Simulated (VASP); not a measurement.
# CeO2 (Fm-3m) in VASP: notebook, part 2 of 2

VASP 6.6.1.

### Step 4. Single point, r2SCAN (13.66 Å³/atom)

This run uses another cell than the first one, of 13.66 Å³/atom.

The input, POSCAR:

```
CeO2
1.0
    0.0000000000      2.7366883037      2.7366883037
    2.7366883037      0.0000000000      2.7366883037
    2.7366883037      2.7366883037      0.0000000000
Ce O
1 2
Direct
    0.0000000000      0.0000000000      0.0000000000
    0.2500000000      0.2500000000      0.2500000000
    0.7500000000      0.7500000000      0.7500000000
```

The input, INCAR.step1:

```
SYSTEM = CeO2
PREC = Accurate
ENCUT = 520
ISMEAR = 0
SIGMA = 0.05
LREAL = .False.
LASPH = .True.
NELM = 80
NBANDS = 19
GGA = PE
ALGO = Normal
EDIFF = 1E-4
LWAVE = .True.
LCHARG = .False.
```

The input, INCAR.step2:

```
SYSTEM = CeO2
PREC = Accurate
ENCUT = 520
EDIFF = 1E-6
ISMEAR = 0
SIGMA = 0.05
LREAL = .False.
LASPH = .True.
NELM = 80
ALGO = Normal
ISIF = 2
LWAVE = .False.
LCHARG = .True.
METAGGA = R2SCAN
LMIXTAU = .True.
LELF = .True.
LVHAR = .True.
NBANDS = 19
ISTART = 1
```

The input, KPOINTS:

```
Automatic mesh
0
Gamma
  8 8 8
  0 0 0
```

Potentials or basis: VASP PAW PBE potentials, release 64 (Ce, O).

The run is started by

```
> cat potpaw_PBE.64/Ce/POTCAR potpaw_PBE.64/O/POTCAR > POTCAR
> cp INCAR.step1 INCAR
> mpirun -np 1 vasp_std > vasp.out
> cp INCAR.step2 INCAR
> mpirun -np 1 vasp_std > vasp.out
```

OUTCAR:

```text
SYSTEM = CeO2
   PREC = Accurate
   ENCUT = 520
   EDIFF = 1E-6
   ISMEAR = 0
   LREAL = .False.
   LASPH = .True.
   NELM = 80
   ISIF = 2
   METAGGA = R2SCAN
   ISTART = 1

 ion  position               nearest neighbor table
   1  0.000  0.000  0.000-   3 2.37   3 2.37   3 2.37   2 2.37   3 2.37   2 2.37   2 2.37   2 2.37

   2  0.250  0.250  0.250-   1 2.37   1 2.37   1 2.37   1 2.37
   3  0.750  0.750  0.750-   1 2.37   1 2.37   1 2.37   1 2.37

  LATTYP: Found a face centered cubic cell.
 ALAT       =     5.4733766074

  Lattice vectors:

 A1 = (   0.0000000000,   2.7366883037,   2.7366883037)
 A2 = (   2.7366883037,   0.0000000000,   2.7366883037)
 A3 = (   2.7366883037,   2.7366883037,   0.0000000000)

Analysis of symmetry for initial positions (statically):
=====================================================================
 Subroutine PRICEL returns:
 Original cell was already a primitive cell.

 Routine SETGRP: Setting up the symmetry group for a
 face centered cubic supercell.

 Subroutine GETGRP returns: Found 48 space group operations
[... 164 lines left out ...]
  free energy    TOTEN  =       -54.02403662 eV

  energy without entropy =      -54.02403662  energy(sigma->0) =      -54.02403662

 E-fermi :   5.0225     XC(G=0): -11.8593

 val. band max:        4.7231159522   @ k =  -0.2500   0.2500   0.0000
 cond. band min:       6.8208444323   @ k =   0.5000   0.0000   0.0000
 fundamental gap:      2.0977284801
 Fermi energy:         5.0225207200

 k-point     1 :       0.0000    0.0000    0.0000
  band No.  band energies     occupation
      1     -28.8933      2.00000
      2     -12.4966      2.00000
      3     -11.5966      2.00000
      4     -10.5572      2.00000
      5     -10.5572      2.00000
      6     -10.5572      2.00000
[... 505 lines left out ...]
      6      -8.6449      2.00000
[... 11 lines left out ...]
     18       7.4489      0.00000
     19       7.7910      0.00000

 [... further k-points ...]

------------------------ aborting loop because EDIFF is reached ----------------------------------------

  FORCE on cell =-STRESS in cart. coord.  units (eV):
  Direction    XX          YY          ZZ          XY          YZ          ZX
  --------------------------------------------------------------------------------------
  -------------------------------------------------------------------------------------
  Total       -0.9882054     -0.9882054     -0.9882054     -0.0000000      0.0000000     -0.0000000
  in kB      -38.6235152    -38.6235152    -38.6235152     -0.0000000      0.0000000     -0.0000000
  external PRESSURE =     -38.6235152 kB  Pullay stress =       0.0000000 kB

 VOLUME and BASIS-vectors are now :
 -----------------------------------------------------------------------------
  energy-cutoff  :      520.00
  volume of cell :       40.99
      direct lattice vectors                 reciprocal lattice vectors
     0.000000000  2.736688304  2.736688304    -0.182702575  0.182702575  0.182702575
     2.736688304  0.000000000  2.736688304     0.182702575 -0.182702575  0.182702575
     2.736688304  2.736688304  0.000000000     0.182702575  0.182702575 -0.182702575

 POSITION                                       TOTAL-FORCE (eV/Angst)
 -----------------------------------------------------------------------------------
      0.00000      0.00000      0.00000        -0.000000     -0.000000      0.000000
      1.36834      1.36834      1.36834        -0.000000     -0.000000     -0.000000
      4.10503      4.10503      4.10503         0.000000      0.000000      0.000000
 -----------------------------------------------------------------------------------
    total drift:                                0.000000     -0.000000      0.000000

  FREE ENERGIE OF THE ION-ELECTRON SYSTEM (eV)
  ---------------------------------------------------
  free  energy   TOTEN  =       -54.0240366233 eV

  energy  without entropy=      -54.0240366233  energy(sigma->0) =      -54.02403662
```

OSZICAR.step1:

```text
N       E                     dE             d eps       ncg     rms          rms(c)
DAV:   1     0.228824195644E+03    0.22882E+03   -0.11235E+04  1134   0.164E+03
DAV:   2     0.817028020289E+01   -0.22065E+03   -0.19230E+03  1423   0.287E+02
DAV:   3    -0.305112677808E+02   -0.38682E+02   -0.36935E+02  1319   0.145E+02
DAV:   4    -0.317377130693E+02   -0.12264E+01   -0.12252E+01  1462   0.256E+01
DAV:   5    -0.318410320502E+02   -0.10332E+00   -0.10330E+00  1930   0.597E+00    0.275E+01
DAV:   6    -0.303742319036E+02    0.14668E+01   -0.68608E+01  1495   0.498E+01    0.309E+01
DAV:   7    -0.285147590872E+02    0.18595E+01   -0.54389E+01  1713   0.104E+02    0.184E+01
DAV:   8    -0.276980142896E+02    0.81674E+00   -0.29352E+00  1434   0.124E+01    0.134E+01
DAV:   9    -0.262942731375E+02    0.14037E+01   -0.44113E+00  1530   0.198E+01    0.324E+00
DAV:  10    -0.262722299149E+02    0.22043E-01   -0.32777E-01  1566   0.411E+00    0.127E+00
DAV:  11    -0.262387511360E+02    0.33479E-01   -0.10554E-01  1292   0.470E+00    0.278E+00
DAV:  12    -0.262391246504E+02   -0.37351E-03   -0.23982E-02  1648   0.222E+00    0.126E+00
DAV:  13    -0.262294029885E+02    0.97217E-02   -0.68868E-02  1451   0.215E+00    0.225E-01
DAV:  14    -0.262370382216E+02   -0.76352E-02   -0.16001E-02  1662   0.177E+00    0.126E+00
DAV:  15    -0.262313933974E+02    0.56448E-02   -0.48476E-03  1286   0.108E+00    0.587E-01
DAV:  16    -0.262298975420E+02    0.14959E-02   -0.24798E-03  1357   0.696E-01    0.224E-01
DAV:  17    -0.262298540853E+02    0.43457E-04   -0.55802E-04  1658   0.195E-01
   1 F= -.26229854E+02 E0= -.26229854E+02  d E =-.108564E-17
```

Wall time 80 s (1 thread of AMD EPYC 9R45 (Zen 5), shared host); peak memory 0.17 GiB.

Results:

- Free energy: -54.0240 eV
- Pressure: -3.9 GPa
- Band gap on the k mesh: 2.10 eV (least direct gap 2.22 eV)

Caveat: the cell stands under tension; the PAW data sets were made with another functional, which shifts forces and pressure a little; spin-orbit coupling is left out, which moves the levels of the heavy elements. Spin polarisation is off, so any magnetic state and its effect on volume and gap are missing.

### Step 5. Single point, r2SCAN (13.93 Å³/atom)

This run uses another cell than the first one, of 13.93 Å³/atom.

The input, POSCAR:

```
CeO2
1.0
    0.0000000000      2.7544595049      2.7544595049
    2.7544595049      0.0000000000      2.7544595049
    2.7544595049      2.7544595049      0.0000000000
Ce O
1 2
Direct
    0.0000000000      0.0000000000      0.0000000000
    0.2500000000      0.2500000000      0.2500000000
    0.7500000000      0.7500000000      0.7500000000
```

The input, INCAR.step1:

```
SYSTEM = CeO2
PREC = Accurate ; ENCUT = 520
ISMEAR = 0 ; SIGMA = 0.05
LREAL = .FALSE. ; LASPH = .TRUE.
NELM = 60 ; NBANDS = 19
GGA = PE ; ALGO = Normal
EDIFF = 1E-4 ; LWAVE = .TRUE.
LCHARG = .FALSE.
```

The input, INCAR.step2:

```
SYSTEM = CeO2
PREC = Accurate ; ENCUT = 520
EDIFF = 1E-7 ; ISMEAR = 0
SIGMA = 0.05 ; LREAL = .FALSE.
LASPH = .TRUE. ; NELM = 60
ALGO = Normal ; ISIF = 2
LWAVE = .FALSE. ; LCHARG = .TRUE.
METAGGA = R2SCAN ; LMIXTAU = .TRUE.
LELF = .TRUE. ; LVHAR = .TRUE.
NBANDS = 19 ; ISTART = 1
```

The input, KPOINTS:

```
Automatic mesh
0
G
  8 8 8
  0 0 0
```

The run is started by

```
> cat potpaw_PBE.64/Ce/POTCAR potpaw_PBE.64/O/POTCAR > POTCAR
> cp INCAR.step1 INCAR
> mpirun -np 1 vasp_std > vasp.out
> cp INCAR.step2 INCAR
> mpirun -np 1 vasp_std > vasp.out
```

It took 92 s on 1 thread of AMD EPYC 9R45 (Zen 5), shared host; peak memory 0.17 GiB.

The run converged. Its results:

| Quantity | Value |
| --- | --- |
| Free energy | -53.9984 eV |
| Pressure | -7.1 GPa |
| Band gap on the k mesh | 2.03 eV (least direct gap 2.15 eV) |

Levels at points of the mesh, in eV from the valence-band top:
| k point | band 10 | band 11 | band 12 | band 13 | band 14 | band 15 |
| --- | --- | --- | --- | --- | --- | --- |
| (0.00, 0.00, 0.00) | -0.54 | -0.54 | -0.54 | 2.42 | 2.42 | 2.42 |
| (0.50, 0.00, 0.00) | -1.15 | -0.76 | -0.76 | 2.03 | 2.24 | 2.24 |
| (0.50, 0.50, 0.00) | -0.71 | -0.71 | -0.54 | 2.17 | 2.17 | 2.17 |

Caveat: the cell stands under tension; the PAW data sets were made with another functional, which shifts forces and pressure a little; spin-orbit coupling is left out, which moves the levels of the heavy elements. A k mesh can miss the band edges.

### Step 6. Overview

```tsv
cell	smearing	gap on the mesh (eV)	pressure (GPa)
a = 3.845 Å, angles 60.0°, 3 atoms	gaussian 0.05 eV	2.16	-0.2
a = 3.845 Å, angles 60.0°, 3 atoms	gaussian 0.005 eV	2.16	-0.2
a = 3.870 Å, angles 60.0°, 3 atoms	gaussian 0.05 eV	2.10	-3.9
a = 3.895 Å, angles 60.0°, 3 atoms	gaussian 0.05 eV	2.03	-7.1
```

Alike in all rows: task single point; level r2SCAN; potentials or basis VASP PAW PBE potentials, release 64 (Ce, O); no spin polarisation; k mesh 8 × 8 × 8; cutoff (eV) 520.

Caveats: the PAW data sets were made with another functional, which shifts forces and pressure a little; spin-orbit coupling is left out, which moves the levels of the heavy elements; the cell stands under tension (at least some runs).

Total energies depend on the potentials used, so only differences within one code and one set of settings carry meaning.
